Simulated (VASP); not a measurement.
A run of VASP 6.6.1 is set up as follows.

Contents of INCAR:

```
PREC = Accurate
ENCUT = 520
EDIFF = 1E-7
ISMEAR = 0
SIGMA = 0.1
LREAL = F
LASPH = T
NELM = 100
ALGO = Normal
ISIF = 2
LWAVE = F
LCHARG = F
GGA = PE
NBANDS = 40
```

The input KPOINTS:

```
regular mesh
0
Gamma
  6 6 6
```

Contents of POSCAR:

```
ZnInGaO4
1.0
    1.6803268679      0.9701371695      8.7134054620
   -1.6803268679      0.9701371695      8.7134054620
    0.0000000000     -1.9402743390      8.7134054620
Zn In Ga O
1 1 1 4
Direct
    0.2183820000      0.2183820000      0.2183820000
    0.0027680000      0.0027680000      0.0027680000
    0.7870340000      0.7870340000      0.7870340000
    0.2951430000      0.2951430000      0.2951430000
    0.7113580000      0.7113580000      0.7113580000
    0.1217170000      0.1217170000      0.1217170000
    0.8635990000      0.8635990000      0.8635990000
```

Potentials or basis: VASP PAW PBE potentials, release 64 (Zn, In_d, Ga_d, O).

Command:

```console
$ cat potpaw_PBE.64/Zn/POTCAR potpaw_PBE.64/In_d/POTCAR potpaw_PBE.64/Ga_d/POTCAR potpaw_PBE.64/O/POTCAR > POTCAR
$ mpirun -np 1 vasp_std > vasp.out
```

Problem. Predict the largest force.

Solution. 0.077 eV/Å.

Problem. Estimate the band gap on the k mesh.

Solution. 1.05 eV.

Problem. Predict the pressure.

Solution. 0.0 GPa.

Forces on the atoms (eV/Å):
```
Zn   0.000  0.000  0.041
In   0.000  0.000  0.045
Ga   0.000  0.000  0.020
O    0.000  0.000  0.028
O    0.000  0.000 -0.050
O    0.000  0.000 -0.077
O    0.000  0.000 -0.007
```

Caveat: spin-orbit coupling is left out, which moves the levels of the heavy elements. A k mesh can miss the band edges.

The PBE single point behind this (7 atoms in its input) took 22 min (wall time) on one MPI rank of Intel Xeon Platinum 8259CL (Skylake/Cascade Lake). The host was shared with other jobs, which can slow a run.
